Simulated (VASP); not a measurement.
# GaN in VASP: single point with PBE

Aim: the single point of GaN with PBE.

Everything below comes from runs of VASP 6.6.1. Logs are shortened: lines on timing, memory, paths and dates and some standing lists are left out, and cuts for length are marked.

### 1 The cell of the first run

The typed cell holds 8 atoms: a = 3.218 Å, b = 3.218 Å, c = 11.125 Å, α = 73.18°, β = 73.18°, γ = 60.00°.

### 2 Single point, PBE

File INCAR:

```
SYSTEM = GaN
PREC = Accurate ; ENCUT = 520
EDIFF = 1E-7 ; ISMEAR = 0
SIGMA = 0.05 ; LREAL = .False.
LASPH = .True. ; NELM = 80
ALGO = Normal ; ISIF = 2
LWAVE = .False. ; LCHARG = .False.
GGA = PE ; NBANDS = 46
```

File KPOINTS:

```
Automatic mesh
0
Gamma
  10 10 3
  0 0 0
```

File POSCAR:

```
GaN
1.0
   -3.2184289111      0.0000000000      0.0000000000
   -1.6092144555     -2.7872411973      0.0000000000
   -3.2185898325     -1.8582537063     10.4860608832
Ga N
4 4
Direct
    0.2294509105      0.2294509105      0.1558158435
   -0.1038990895     -0.1038990895      0.6558158435
    0.0627592438      0.0627592438      0.9058158435
    0.3961092438      0.3961092438      0.4058158435
   -0.2294842438     -0.2294842438      0.8441841565
    0.1038657562      0.1038657562      0.3441841565
    0.6038740895      0.6038740895      0.0941841565
    0.2705240895      0.2705240895      0.5941841565
```

Potentials or basis: VASP PAW PBE potentials, release 64 (Ga_d, N).

On the command line:

```
cat potpaw_PBE.64/Ga_d/POTCAR potpaw_PBE.64/N/POTCAR > POTCAR
mpirun -np 1 vasp_std > vasp.out
```

OUTCAR:

```text
SYSTEM = GaN
   PREC = Accurate
   ENCUT = 520
   EDIFF = 1E-7
   ISMEAR = 0
   LREAL = .False.
   LASPH = .True.
   NELM = 80
   ISIF = 2
   GGA = PE

 ion  position               nearest neighbor table
   1  0.229  0.229  0.156-   7 1.97   7 1.97   7 1.97   6 1.98
   2  0.896  0.896  0.656-   8 1.97   8 1.97   8 1.97   5 1.98
   3  0.063  0.063  0.906-   5 1.97   5 1.97   5 1.97
   4  0.396  0.396  0.406-   6 1.97   6 1.97   6 1.97   8 1.98
   5  0.771  0.771  0.844-   3 1.97   3 1.97   3 1.97   2 1.98
   6  0.104  0.104  0.344-   4 1.97   4 1.97   4 1.97   1 1.98
   7  0.604  0.604  0.094-   1 1.97   1 1.97   1 1.97
   8  0.271  0.271  0.594-   2 1.97   2 1.97   2 1.97   4 1.98

  LATTYP: Found a base centered monoclinic cell.
 ALAT       =     5.5744823945
 B/A-ratio  =     0.5773502692
 C/A-ratio  =     1.9103821593
 COS(beta)  =    -0.1744677097

  Lattice vectors:

 A1 = (  -3.2184289111,   0.0000000000,   0.0000000000)
 A2 = (  -1.6092144555,  -2.7872411973,   0.0000000000)
 A3 = (   1.6090535341,   0.9289874910,  10.4860608832)

Analysis of symmetry for initial positions (statically):
=====================================================================
 Subroutine PRICEL returns:
 Original cell was already a primitive cell.

 Routine SETGRP: Setting up the symmetry group for a
 base centered monoclinic supercell.

 Subroutine GETGRP returns: Found  2 space group operations
 (whereof  2 operations were pure point group operations)
 out of a pool of  4 trial point group operations.

The static configuration has the point symmetry C_1h.

Analysis of symmetry for dynamics (positions and initial velocities):
=====================================================================
 Subroutine PRICEL returns:
 Original cell was already a primitive cell.

 Routine SETGRP: Setting up the symmetry group for a
 base centered monoclinic supercell.

 Subroutine GETGRP returns: Found  2 space group operations
 (whereof  2 operations were pure point group operations)
 out of a pool of  4 trial point group operations.

The dynamic configuration has the point symmetry C_1h.

 Subroutine INISYM returns: Found  2 space group operations
 (whereof  2 operations are pure point group operations),
 and found     1 'primitive' translations

----------------------------------------------------------------------------------------

                                     Primitive cell

  volume of cell :      94.0656

  direct lattice vectors                    reciprocal lattice vectors
    -3.218428911  0.000000000  0.000000000    -0.310710607  0.179388852 -0.063579642
    -1.609214456 -2.787241197  0.000000000     0.000000000 -0.358777705 -0.063579642
    -3.218589833 -1.858253706 10.486060883     0.000000000  0.000000000  0.095364695

  length of vectors
     3.218428911  3.218428911 11.125192142     0.364367689  0.364367689  0.095364695

  position of ions in fractional coordinates (direct lattice)
     0.229450910  0.229450910  0.155815844
     0.896100911  0.896100911  0.655815844
     0.062759244  0.062759244  0.905815844
     0.396109244  0.396109244  0.405815844
     0.770515756  0.770515756  0.844184156
     0.103865756  0.103865756  0.344184156
     0.603874090  0.603874090  0.094184156
     0.270524090  0.270524090  0.594184156

  ion indices of the primitive-cell ions
   primitive index   ion index
                 1           1
                 2           2
                 3           3
                 4           4
                 5           5
                 6           6
                 7           7
                 8           8

----------------------------------------------------------------------------------------

 KPOINTS: Automatic mesh

Automatic generation of k-mesh.
 Grid dimensions read from file:
[... 20 lines left out ...]
|           W WW W  AAAAAA  RRRRR   N  N N  II  N  N N  G  GGG   !            |
|           WW  WW  A    A  R   R   N   NN  II  N   NN  G    G                |
|           W    W  A    A  R    R  N    N  II  N    N   GGGG   !!!           |
|                                                                             |
|     Your reciprocal lattice and k-lattice belong to different lattice       |
|     classes:                                                                |
|                                                                             |
|        The reciprocal lattice is rhombohedral (trigonal),                   |
|        whereas your k-lattice is base-centered monoclinic.                  |
|                                                                             |
|     Results are often still useful ...                                      |
|                                                                             |
 -----------------------------------------------------------------------------

 WARNING: IBZKPT: internal override: KBLOWUP is changed to .FALSE.
      ... skipping the blow-up phase ...

 Subroutine IBZKPT returns following result:
 ===========================================

 Found     86 irreducible k-points:

 Following reciprocal coordinates:
            Coordinates               Weight
  0.000000  0.000000  0.000000      1.000000
  0.100000  0.000000  0.000000      4.000000
  0.200000  0.000000  0.000000      4.000000
  0.300000  0.000000  0.000000      4.000000
  0.400000  0.000000 -0.000000      4.000000
  0.500000 -0.000000 -0.000000      2.000000
[... 16 lines left out ...]
  0.300000  0.300000 -0.000000      2.000000
  0.400000  0.300000 -0.000000      4.000000
 [... further k-points ...]
   k-points           NKPTS =     86   k-points in BZ     NKDIM =     86   number of bands    NBANDS=     46
   number of dos      NEDOS =    301   number of ions     NIONS =      8
   total plane-waves  NPLWV =  48384
   dimension x,y,z NGX =    24 NGY =   24 NGZ =   84
   dimension x,y,z NGXF=    48 NGYF=   48 NGZF=  168
   ions per type =               4   4
   NGX,Y,Z   is equivalent  to a cutoff of  12.40, 12.40, 12.55 a.u.
   NGXF,Y,Z  is equivalent  to a cutoff of  24.79, 24.79, 25.10 a.u.
 SYSTEM =  GaN
   PREC   = accura    normal or accurate (medium, high low for compatibility)
   ISTART =      0    job   : 0-new  1-cont  2-samecut
   ICHARG =      2    charge: 1-file 2-atom 10-const
   ISPIN  =      1    spin polarized calculation?
   LNONCOLLINEAR =      F non collinear calculations
   LSORBIT =      F    spin-orbit coupling
   LASPH  =      T    aspherical Exc in radial PAW
   ENCUT  =  520.0 eV  38.22 Ry    6.18 a.u.   5.98  5.98 20.69*2*pi/ulx,y,z
   NELM   =     80;   NELMIN=  2; NELMDL= -5     # of ELM steps
   EDIFF  = 0.1E-06   stopping-criterion for ELM
   LREAL  =      F    real-space projection
   EDIFFG = 0.1E-05   stopping-criterion for IOM
   NSW    =      0    number of steps for IOM
   IBRION =     -1    ionic relax: 0-MD 1-quasi-New 2-CG
   NFREE  =      0    steps in history (QN), initial steepest desc. (CG)
   ISIF   =      2    stress and relaxation
   ISYM   =      2    0-nonsym 1-usesym 2-fastsym
   POTIM  = 0.5000    time-step for ionic-motion
   TEBEG  =    0.0;   TEEND  =   0.0 temperature during run
   PSTRESS=    0.0 pullay stress
   NELECT =      72.0000    total number of electrons
   NUPDOWN=      -1.0000    fix difference up-down
   EMIN   =  10.00;   EMAX   =-10.00  energy-range for DOS
   EFERMI =   0.00;   METHOD = LEGACY
   ISMEAR =     0;   SIGMA  =   0.05  broadening in eV -4-tet -1-fermi 0-gaus
   EFERMI_NEDOS =   21; number of points for ismear=-14 and -15
   IALGO  =     38    algorithm
   IMIX   =      4    mixing-type and parameters
     AMIX     =   0.40;   BMIX     =  1.00
     AMIX_MAG =   1.60;   BMIX_MAG =  1.00
  volume/ion in A,a.u.               =      11.76        79.35
  Fermi-wavevector in a.u.,A,eV,Ry     =   1.497529  2.829920 30.512351  2.242595
  Thomas-Fermi vector in A             =   2.609406
   LORBIT       =      0    0 simple, 1 ext, 2 COOP (PROOUT), +10 PAW based schemes
   GGA     = PE    functional components
   LHFCALC =     F    Hartree Fock is set to
   AEXX    =    0.0000 exact exchange contribution
   IVDW    =     0    specifies the selected vdW correction
   LEPSILON=     F    determine dielectric tensor
   LRPA    =     F    only Hartree local field effects (RPA)
 non-spin polarized calculation
 Gauss-broadening in eV      SIGMA  =   0.05
  energy-cutoff  :      520.00
  volume of cell :       94.07
 maximum number of plane-waves:      2563
   NGX = 11   NGY = 11   NGZ = 41

 number of electron      72.0000007 magnetization

 Free energy of the ion-electron system (eV)
  ---------------------------------------------------
  ext. energy  EPLUGINS =         0.00000000
  ---------------------------------------------------
  free energy    TOTEN  =       -46.89687018 eV

  energy without entropy =      -46.89687018  energy(sigma->0) =      -46.89687018

 E-fermi :   5.6883     XC(G=0): -11.5694

 val. band max:        5.4811427264   @ k =   0.0000   0.0000   0.0000
 cond. band min:       6.0520341340   @ k =   0.0000   0.0000   0.0000
 fundamental gap:      0.5708914076
 Fermi energy:         5.6882862384

 k-point     1 :       0.0000    0.0000    0.0000
  band No.  band energies     occupation
      1     -10.8800      2.00000
      2     -10.2779      2.00000
      3      -9.9374      2.00000
      4      -9.5281      2.00000
      5      -9.1818      2.00000
      6      -9.1818      2.00000
[... 1165 lines left out ...]
     45      14.0909      0.00000
     46      14.5795      0.00000

 [... further k-points ...]

------------------------ aborting loop because EDIFF is reached ----------------------------------------

  FORCE on cell =-STRESS in cart. coord.  units (eV):
  Direction    XX          YY          ZZ          XY          YZ          ZX
  --------------------------------------------------------------------------------------
  -------------------------------------------------------------------------------------
  Total       -2.2232911     -2.2234711      4.1890889      0.0001559     -0.0013852     -0.0023992
  in kB      -37.8683219    -37.8713874     71.3508760      0.0026548     -0.0235936     -0.0408645
  external PRESSURE =      -1.4629445 kB  Pullay stress =       0.0000000 kB

 VOLUME and BASIS-vectors are now :
 -----------------------------------------------------------------------------
  energy-cutoff  :      520.00
  volume of cell :       94.07
      direct lattice vectors                 reciprocal lattice vectors
    -3.218428911  0.000000000  0.000000000    -0.310710607  0.179388852 -0.063579642
    -1.609214456 -2.787241197  0.000000000     0.000000000 -0.358777705 -0.063579642
    -3.218589833 -1.858253706 10.486060883     0.000000000  0.000000000  0.095364695

 POSITION                                       TOTAL-FORCE (eV/Angst)
 -----------------------------------------------------------------------------------
     -1.60921     -0.92908      1.63389         0.000221      0.000127      0.359108
     -6.43686     -3.71632      6.87692         0.000163      0.000094     -0.474552
     -3.21843     -1.85816      9.49844         0.000221      0.000128      0.115027
     -3.21843     -1.85816      4.25541         0.000047      0.000027     -0.335498
     -6.43686     -3.71632      8.85217         0.000025      0.000014     -0.737270
     -1.60921     -0.92908      3.60914        -0.000136     -0.000079      0.390060
     -3.21843     -1.85816      0.98762        -0.000467     -0.000270      0.439716
     -3.21843     -1.85816      6.23065        -0.000073     -0.000042      0.243409
 -----------------------------------------------------------------------------------
    total drift:                                0.000161      0.000093     -0.001141

  FREE ENERGIE OF THE ION-ELECTRON SYSTEM (eV)
  ---------------------------------------------------
  free  energy   TOTEN  =       -46.8968701816 eV

  energy  without entropy=      -46.8968701816  energy(sigma->0) =      -46.89687018
```

Run time: 4.3 min. Hardware: 1 thread of Intel Xeon Platinum 8488C (Sapphire Rapids), shared host; peak memory 0.39 GiB.

What came out:

```yaml
Free_energy: -46.8969 eV
Pressure: -0.1 GPa
Largest_force: 0.737 eV/Å
Band_gap_on_the_k_mesh: 0.57 eV
```

Forces on the atoms (eV/Å):
```
Ga   0.000  0.000  0.359
Ga   0.000  0.000 -0.475
Ga   0.000  0.000  0.115
Ga   0.000  0.000 -0.335
N    0.000  0.000 -0.737
N    0.000  0.000  0.390
N    0.000  0.000  0.440
N    0.000  0.000  0.243
```

Levels at points of the mesh, in eV from the valence-band top:
```tsv
k point	band 34	band 35	band 36	band 37	band 38	band 39
(0.00, 0.00, 0.00)	-0.30	-0.30	0.00	0.57	3.02	3.60
(0.50, 0.00, 0.00)	-2.10	-1.31	-0.50	1.86	3.27	4.48
(0.50, 0.50, 0.00)	-2.10	-1.31	-0.50	1.86	3.27	4.48
```
